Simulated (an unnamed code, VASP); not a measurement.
## One calculation of Zn, two programs

INCAR

```
SYSTEM = Zn
PREC = Accurate
ENCUT = 400
EDIFF = 1E-6
ISMEAR = 0
SIGMA = 0.1
LREAL = .False.
LASPH = .True.
NELM = 120
ALGO = Normal
ISIF = 2
LWAVE = .False.
LCHARG = .False.
GGA = PE
NBANDS = 12
GGA_COMPAT = .False.
```

KPOINTS

```
Automatic mesh
0
Gamma
  10 10 6
  0 0 0
```

Contents of POSCAR:

```
Zn
1.0
    3.9256593000      0.0000000000      0.0000000000
    0.0000000000      3.9256593000      0.0000000000
    0.0000000000      0.0000000000      7.1371338800
Zn
1
Direct
    0.5000000000      0.5000000000      0.0000000000
```

Input for the unnamed code:

```yaml
crystal:
  lattice:
    - [3.9256593, 0.0, 0.0]
    - [0.0, 3.9256593, 0.0]
    - [0.0, 0.0, 7.13713388]
  atoms:
    - { symbol: Zn, position: [0.5, 0.5, 0.0] }
basis:
  ecutwfc: 420
  fft_grid_basis: typed
kpoints:
  mp_grid: { grid: [10, 10, 6] }
hamiltonian:
  xc: pbe
scf:
  occupations: { method: gaussian, width: 0.1 }
output:
  forces: true
  stress: true
  eigenvalues: true
  bader: true
  write_density: true
  volumetric_format: npy
```

Alike in both runs: task single point; functional PBE; k mesh 10 × 10 × 6; occupations gaussian, width 0.1 eV; no spin polarisation.

```csv
,VASP,unnamed code
version,VASP 6.6.1,unnamed code
potentials or method,"VASP PAW PBE potentials, release 64 (Zn)","scalar-relativistic, plane waves, PAW"
plane-wave cutoff (eV),400,420
valence electrons in the cell,12,12
```

```tsv
	VASP	unnamed code	unnamed code less VASP
gap on the k mesh at the Fermi level (eV)	1.87	1.87	-0.001
```

With one functional, cell and mesh, what is left measures potentials, basis and numerics.

Cost of the runs:

|  | unnamed code | VASP |
| --- | --- | --- |
| wall time | 3.5 s | not given |
| run on | 2 threads | 1 core |
| processor | Arm Neoverse V1 | Intel Xeon 8259CL |
| launch command | `dft run input.yaml --threads 2 --pin off --max-ram 5120MiB --backend cpu --events-out ev --progress --plain --runs-dir out` | `mpirun -np 1 vasp_std > vasp.out` |

Each time is that of a single run on a shared host, so it is rough. A time includes anything else that the run computed. The unnamed code was a development build. These times show the scale of the cost.
